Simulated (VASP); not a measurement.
Write the native input for VASP 6.6.1 that does the following.

```yaml
Task: single point
Functional: PBE
Potentials_or_basis: VASP PAW PBE potentials, release 64 (B, F)
Cutoff: 520 eV
k_mesh: 6 × 6 × 4
Occupations: gaussian, width 0.1 eV
Spin: collinear spin
Starting_moments: "[0.0, 0.0, 0.0, 1.0, 1.0] μB"
Dipole_correction: no
Further_INCAR_settings: ALGO = Normal; EDIFF = 1e-07; NBANDS = 24
```

The structure of B3F2 lies in POSCAR:

```
B3F2
1.0
    3.4013520400      0.0000000000      0.0000000000
   -1.7006760200      2.9456572700      0.0000000000
    0.0000000000      0.0000000000      4.2188471800
B F
3 2
Direct
    0.6666666700      0.3333333300      0.2422697800
    0.6666666700      0.3333333300      0.7577302200
    0.0000000000      0.0000000000      0.5000000000
    0.0000000000      0.0000000000      0.0000000000
    0.3333333300      0.6666666700      0.5000000000
```

The cell was generated, and may not be a known phase.

One way to write it, as run:

INCAR

```
SYSTEM = B3F2
PREC = Accurate ; ENCUT = 520
EDIFF = 1E-7 ; ISMEAR = 0
SIGMA = 0.1 ; LREAL = .FALSE.
LASPH = .TRUE. ; NELM = 150
ALGO = Normal ; ISIF = 2
LWAVE = .FALSE. ; LCHARG = .TRUE.
ISPIN = 2 ; MAGMOM = 0 0 0 1 1
LORBIT = 11 ; GGA = PE
LELF = .TRUE. ; LVHAR = .TRUE.
NBANDS = 24
```

KPOINTS

```
Automatic mesh
0
G
  6 6 4
  0 0 0
```

Potentials or basis: VASP PAW PBE potentials, release 64 (B, F).

Command:

```sh
$ cat potpaw_PBE.64/B/POTCAR potpaw_PBE.64/F/POTCAR > POTCAR
$ mpirun -np 1 vasp_std > vasp.out
```

Results of the run:

```yaml
Pressure: 18.0 GPa
Largest_force: 0.649 eV/Å
Net_moment: 0.00 μB per cell
Valence_electrons_inside_the_program's_atomic_spheres: B 1.46, 1.45 (each value once); F 6.02, 6.04
```

Caveat: the k points lie up to 0.37 Å⁻¹ apart.

Wall time 54 s on 1 thread of AMD EPYC 7R13 Processor (Zen 3), with other jobs on the host, peak memory 0.15 GiB.
